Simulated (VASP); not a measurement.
# LiTaO3 (R3c) in VASP: a series of runs, part 2 of 2

VASP 6.6.1.

### 4 Single point, PBEsol

Contents of INCAR:

```
  PREC = Accurate
  ENCUT = 750
  EDIFF = 1E-6
  ISMEAR = 0
  SIGMA = 0.02
  LREAL = False
  LASPH = True
  NELM = 120
  ALGO = Normal
  ISIF = 2
  LWAVE = False
  LCHARG = False
  GGA = PS
  NBANDS = 43
  GGA_COMPAT = False
```

Contents of KPOINTS:

```
regular mesh
0
Gamma
  6 6 6
```

Contents of POSCAR:

```
LiTaO3
1.0
    2.5698456638      1.4837010858      4.5904162827
   -2.5698456638      1.4837010858      4.5904162827
    0.0000000000     -2.9674021716      4.5904162827
Li Ta O
2 2 6
Direct
    0.7121668281      0.7121668281      0.7121668281
    0.2121668281      0.2121668281      0.2121668281
   -0.0046900672     -0.0046900672     -0.0046900672
    0.4953099328      0.4953099328      0.4953099328
    0.6299659953      0.8774197040      0.2695375398
    0.8774197040      0.2695375398      0.6299659953
    0.2695375398      0.6299659953      0.8774197040
    0.1299659953      0.7695375398      0.3774197040
    0.3774197040      0.1299659953      0.7695375398
    0.7695375398      0.3774197040      0.1299659953
```

Potentials or basis: VASP PAW PBE potentials, release 64 (Li_sv, Ta_pv, O).

On the command line:

```console
$ cat potpaw_PBE.64/Li_sv/POTCAR potpaw_PBE.64/Ta_pv/POTCAR potpaw_PBE.64/O/POTCAR > POTCAR
$ mpirun -np 1 vasp_std > vasp.out
```

OUTCAR:

```text
PREC = Accurate
   ENCUT = 750
   EDIFF = 1E-6
   ISMEAR = 0
   LREAL = False
   LASPH = True
   NELM = 120
   ISIF = 2
   GGA = PS

 ion  position               nearest neighbor table
   1  0.712  0.712  0.712-   9 2.04  10 2.04   8 2.04   6 2.28   7 2.28   5 2.28   4 2.99   3 3.05
                             3 3.05   3 3.05
   2  0.212  0.212  0.212-   5 2.04   6 2.04   7 2.04  10 2.28   8 2.28   9 2.28   3 2.99   4 3.05
                             4 3.05   4 3.05
   3  0.995  0.995  0.995-   7 1.92   6 1.92   5 1.92  10 2.06   8 2.06   9 2.06   2 2.99   1 3.05
                             1 3.05   1 3.05
   4  0.495  0.495  0.495-   8 1.92  10 1.92   9 1.92   6 2.06   7 2.06   5 2.06   1 2.99   2 3.05
                             2 3.05   2 3.05
   5  0.630  0.877  0.270-   3 1.92   2 2.04   4 2.06   1 2.28
   6  0.877  0.270  0.630-   3 1.92   2 2.04   4 2.06   1 2.28
   7  0.270  0.630  0.877-   3 1.92   2 2.04   4 2.06   1 2.28
   8  0.130  0.770  0.377-   4 1.92   1 2.04   3 2.06   2 2.28
   9  0.377  0.130  0.770-   4 1.92   1 2.04   3 2.06   2 2.28
  10  0.770  0.377  0.130-   4 1.92   1 2.04   3 2.06   2 2.28

  LATTYP: Found a trigonal (rhomboedric) cell.
 ALAT       =     5.4660220724
 COS(alpha) =     0.5579195423

  Lattice vectors:

 A1 = (   2.5698456638,   1.4837010858,   4.5904162827)
 A2 = (  -2.5698456638,   1.4837010858,   4.5904162827)
 A3 = (   0.0000000000,  -2.9674021716,   4.5904162827)

Analysis of symmetry for initial positions (statically):
=====================================================================
 Subroutine PRICEL returns:
 Original cell was already a primitive cell.

 Routine SETGRP: Setting up the symmetry group for a
 trigonal (rhombohedral) supercell.

 Subroutine GETGRP returns: Found  6 space group operations
 (whereof  3 operations were pure point group operations)
 out of a pool of 12 trial point group operations.

The static configuration has the point symmetry C_3 .
 The point group associated with its full space group is C_3v.

[... 158 lines left out ...]
   LEPSILON=     F    determine dielectric tensor
   LRPA    =     F    only Hartree local field effects (RPA)
 non-spin polarized calculation
 Gauss-broadening in eV      SIGMA  =   0.02
  energy-cutoff  :      750.00
  volume of cell :      105.02
 maximum number of plane-waves:      4925
 NGX is ok and might be reduce to    50
   NGX = 25   NGY = 25   NGZ = 25

 number of electron      64.0000004 magnetization

 Free energy of the ion-electron system (eV)
  ---------------------------------------------------
  ext. energy  EPLUGINS =         0.00000000
  ---------------------------------------------------
  free energy    TOTEN  =       -87.81917557 eV

  energy without entropy =      -87.81917557  energy(sigma->0) =      -87.81917557

 E-fermi :   1.8260     XC(G=0): -11.1400

 val. band max:        1.6720160436   @ k =   0.1667   0.1667   0.1667
 cond. band min:       5.4330477188   @ k =   0.0000   0.0000   0.0000
 fundamental gap:      3.7610316752
 Fermi energy:         1.8259668744

 k-point     1 :       0.0000    0.0000    0.0000
  band No.  band energies     occupation
      1     -40.2137      2.00000
      2     -40.2105      2.00000
      3     -31.9358      2.00000
      4     -31.9358      2.00000
      5     -31.9061      2.00000
      6     -31.8187      2.00000
[... 1093 lines left out ...]
     42      11.7936      0.00000
     43      12.3816      0.00000

 [... further k-points ...]

------------------------ aborting loop because EDIFF is reached ----------------------------------------

  FORCE on cell =-STRESS in cart. coord.  units (eV):
  Direction    XX          YY          ZZ          XY          YZ          ZX
  --------------------------------------------------------------------------------------
  -------------------------------------------------------------------------------------
  Total        0.4598859      0.4598859      0.3855884      0.0000000      0.0000000      0.0000000
  in kB        7.0162312      7.0162312      5.8827137      0.0000000      0.0000000      0.0000000
  external PRESSURE =       6.6383921 kB  Pullay stress =       0.0000000 kB

 VOLUME and BASIS-vectors are now :
 -----------------------------------------------------------------------------
  energy-cutoff  :      750.00
  volume of cell :      105.02
      direct lattice vectors                 reciprocal lattice vectors
     2.569845664  1.483701086  4.590416283     0.194564213  0.112331701  0.072615056
    -2.569845664  1.483701086  4.590416283    -0.194564213  0.112331701  0.072615056
     0.000000000 -2.967402172  4.590416283     0.000000000 -0.224663402  0.072615056

 POSITION                                       TOTAL-FORCE (eV/Angst)
 -----------------------------------------------------------------------------------
      0.00000      0.00000      9.80743        -0.000000      0.000000      0.000482
      0.00000      0.00000      2.92180        -0.000000     -0.000000      0.000482
      0.00000      0.00000     13.70666        -0.000000      0.000000      0.100935
      0.00000      0.00000      6.82104        -0.000000      0.000000      0.100935
     -0.63592      1.43668      8.15682        -0.042834     -0.054297     -0.033806
      1.56216     -0.16762      8.15682        -0.025606      0.064243     -0.033806
     -0.92625     -1.26906      8.15682         0.068439     -0.009947     -0.033806
     -1.64360      0.21464      5.86161        -0.068439     -0.009947     -0.033806
      0.63592     -1.53072      5.86161         0.042834     -0.054297     -0.033806
      1.00768      1.31608      5.86161         0.025606      0.064243     -0.033806
 -----------------------------------------------------------------------------------
    total drift:                               -0.000000     -0.000000      0.000483

  FREE ENERGIE OF THE ION-ELECTRON SYSTEM (eV)
  ---------------------------------------------------
  free  energy   TOTEN  =       -87.8191755684 eV

  energy  without entropy=      -87.8191755684  energy(sigma->0) =      -87.81917557
```

stdout:

```text
POSCAR found type information on POSCAR LiTaO
 POSCAR found :  3 types and      10 ions
 scaLAPACK will be used
 -----------------------------------------------------------------------------
|                                                                             |
|                                                                             |
|     You enforced a specific xc type in the INCAR file but a different       |
|     I HOPE YOU KNOW WHAT YOU ARE DOING!                                     |
|                                                                             |
 -----------------------------------------------------------------------------

 LDA part: xc-table for (Slater+PW92), standard interpolation
 POSCAR, INCAR and KPOINTS ok, starting setup
 FFT: planning ... GRIDC
 FFT: planning ... GRID_SOFT
 FFT: planning ... GRID
 WAVECAR not read
 entering main loop
```

Run time: 6.4 min. Hardware: 1 thread of Oxide Virtual Turin-like, shared host; peak memory 0.43 GiB.

Results:

| Property | Result |
| --- | --- |
| Free energy | -87.8192 eV |
| Pressure | 0.7 GPa |
| Largest force | 0.101 eV/Å |
| Band gap on the k mesh | 3.76 eV (least direct gap 3.78 eV) |

Forces on the atoms (eV/Å):
```
Li   0.000  0.000  0.000
Li   0.000  0.000  0.000
Ta   0.000  0.000  0.101
Ta   0.000  0.000  0.101
O   -0.043 -0.054 -0.034
O   -0.026  0.064 -0.034
O    0.068 -0.010 -0.034
O   -0.068 -0.010 -0.034
O    0.043 -0.054 -0.034
O    0.026  0.064 -0.034
```

Stress tensor (GPa, compression positive):
```
0.70 0.00 0.00
0.00 0.70 0.00
0.00 0.00 0.59
```

Caveat: the PAW data sets were made with another functional, which shifts forces and pressure a little; spin-orbit coupling is left out, which moves the levels of the heavy elements. A k mesh can miss the band edges.
